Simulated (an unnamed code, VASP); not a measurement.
**Ru2S3 in VASP and in the unnamed code**

```
Ru S
1.0
     3.58661    0.00000    0.00000
    -1.79330    3.10609    0.00000
     0.00000    0.00000    7.70000
Ru S
2 3
Cartesian
  0.0000 0.0000 2.4560
  0.0000 0.0000 5.2440
  1.7933 1.0354 1.4171
  1.7933 1.0354 6.2829
  0.0000 2.0707 3.8500
```

Alike in both runs: functional PBE; k mesh 4 × 4 × 2; occupations gaussian, width 0.15 eV; collinear spin.

The unnamed code relaxed the structure, and its values are those at the end. VASP's run is a single point on that final structure, the one shown.

```csv
,VASP,unnamed code
version,VASP 6.6.1,unnamed code
potentials or method,"VASP PAW PBE potentials, release 64 (Ru_pv, S)","scalar-relativistic, plane waves, PAW"
plane-wave cutoff (eV),520,420
valence electrons in the cell,46,50
```

|  | VASP | unnamed code | unnamed code less VASP |
| --- | --- | --- | --- |
| gap on the k mesh at the Fermi level (eV) | none | none | - |
| pressure (GPa) | -0.2 | 0.0 | +0.18 |
| rms of the force components (eV/Å) | 0.004 | 0.003 | -0.0011 |
| net moment per atom (μB) | 0.00 | 0.00 | 0.000 |

A gap of «none» marks a metal or a gap that the smearing closes. With one functional, cell and mesh, what is left measures potentials, basis and numerics. VASP's potentials hold 46 valence electrons a cell and the unnamed code's 50, so a difference there can come from the potentials and not from the codes. The unnamed code's warnings: seeded moment not kept.

The k mesh is coarse, so the values compare programs but aren't converged.

Cost of the runs:

- unnamed code: 84 s of wall time on 1 thread of an Arm Neoverse V1, started by `dft run input.yaml --threads 1 --pin off --max-ram 2560MiB --backend cpu --events-out ev --progress --plain --runs-dir out`.

Each run was timed once on a shared host, so it is rough. The unnamed code's time covers its whole relaxation, of 12 steps. The unnamed code was a development build. These times show the scale of the cost.
